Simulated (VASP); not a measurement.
SnO2:

```
CELL_PARAMETERS angstrom
-2.00007 2.00007 5.12368
2.00007 -2.00007 5.12368
2.00007 2.00007 -5.12368
ATOMIC_POSITIONS crystal
Sn 0.75000 0.25000 0.50000
Sn 0.00000 0.00000 0.00000
O 0.79652 0.79652 0.00000
O 0.95348 0.45348 0.50000
O 0.20348 0.20348 0.00000
O 0.54652 0.04652 0.50000
```

- Program: VASP 6.6.1
- Task: relaxation of cell and atoms
- Functional: LDA
- Potentials or basis: VASP PAW LDA potentials, release 64 (Sn_d, O)
- Cutoff: 600 eV
- k mesh: 8 × 8 × 8
- Occupations: gaussian, width 0.01 eV
- Spin: no spin polarisation

At the start: pressure -3.2 GPa; volume 13.66 Å³/atom.

Problem. How do energy, volume and symmetry change on relaxing?

Solution. Over 5 steps the energy falls by 2.6 meV/atom and the volume is 13.43 Å³/atom (-1.7 %); space group I4_1/amd (No. 141, to 0.1 Å) before and after.

Step by step:
```csv
step,energy change (eV),largest force (eV/Å),pressure (GPa),volume (Å³)
1,0.0000,0.1593,-3.23,81.98
2,0.0160,0.2769,4.88,78.76
3,-0.0152,0.0094,-0.07,80.63
4,-0.0152,0.0126,0.02,80.61
5,-0.0154,0.0085,0.06,80.56
```

Final structure:
```
CELL_PARAMETERS angstrom
-1.98850 1.98850 5.09333
1.98850 -1.98850 5.09333
1.98850 1.98850 -5.09333
ATOMIC_POSITIONS crystal
Sn 0.75000 0.25000 0.50000
Sn 0.00000 0.00000 0.00000
O 0.79680 0.79680 0.00000
O 0.95320 0.45320 0.50000
O 0.20320 0.20320 0.00000
O 0.54680 0.04680 0.50000
```

The LDA cell relaxation behind this (6 atoms in its input) took 7.5 min of wall time on one MPI rank of Intel Xeon 6975P-C (Granite Rapids). Launch command: `mpirun -np 1 vasp_std > vasp.out`. The host was shared with other jobs.
